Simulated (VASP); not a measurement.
Crystal: MnGa4.

```xyz
5
Lattice="-2.7981 2.7981 2.7981 2.7981 -2.7981 2.7981 2.7981 2.7981 -2.7981" Properties=species:S:1:pos:R:3 pbc="T T T"
Mn    0.0000    0.0000    0.0000
Ga    1.3991    1.3991   -1.3991
Ga    1.3991   -1.3991    1.3991
Ga   -1.3991    1.3991    1.3991
Ga    1.3991    1.3991    1.3991
```

| Item | Value |
| --- | --- |
| Program | VASP 6.6.1 |
| Task | relaxation of cell and atoms |
| Functional | PBEsol |
| Potentials or basis | VASP PAW PBE potentials, release 64 (Mn_pv, Ga_d) |
| Cutoff | 500 eV |
| k mesh | 10 × 10 × 10 |
| Occupations | gaussian, width 0.1 eV |
| Spin | collinear spin, ferromagnetic start |
| Starting moments | [0.74, 0.0, 0.0, 0.0, 0.0] μB |

At the start: pressure -4.3 GPa; volume 17.53 Å³/atom.

Problem. How do energy, volume and symmetry change on relaxing?

Solution. Over 3 steps the energy falls by 10.9 meV/atom and the volume is 16.75 Å³/atom (-4.5 %); space group Im-3m (No. 229, to 0.1 Å) before and after; moment 0.53 μB per cell.

The path:
```csv
step,energy change (eV),largest force (eV/Å),pressure (GPa),volume (Å³)
1,0.0000,0.0000,-4.30,87.63
2,-0.0396,0.0000,2.58,81.81
3,-0.0547,0.0000,-0.01,83.73
```

Final structure:
```yaml
crystal:
  lattice:
    - [-2.75597, 2.75597, 2.75597]
    - [2.75597, -2.75597, 2.75597]
    - [2.75597, 2.75597, -2.75597]
  atoms:
    - { symbol: Mn, position: [0.00000, 0.00000, 0.00000] }
    - { symbol: Ga, position: [0.00000, 0.00000, 0.50000] }
    - { symbol: Ga, position: [0.00000, 0.50000, 0.00000] }
    - { symbol: Ga, position: [0.50000, 0.00000, 0.00000] }
    - { symbol: Ga, position: [0.50000, 0.50000, 0.50000] }
```

Caveat: the PAW data sets were made with another functional, which shifts forces and pressure a little.

Run time: the PBEsol cell relaxation behind this (5 atoms in its input) took 2.3 min of wall time on 4 MPI ranks of Intel Xeon 6975P-C (Granite Rapids). Command: `mpirun -np 4 vasp_std > vasp.out`. The host was shared, so the time is rough.
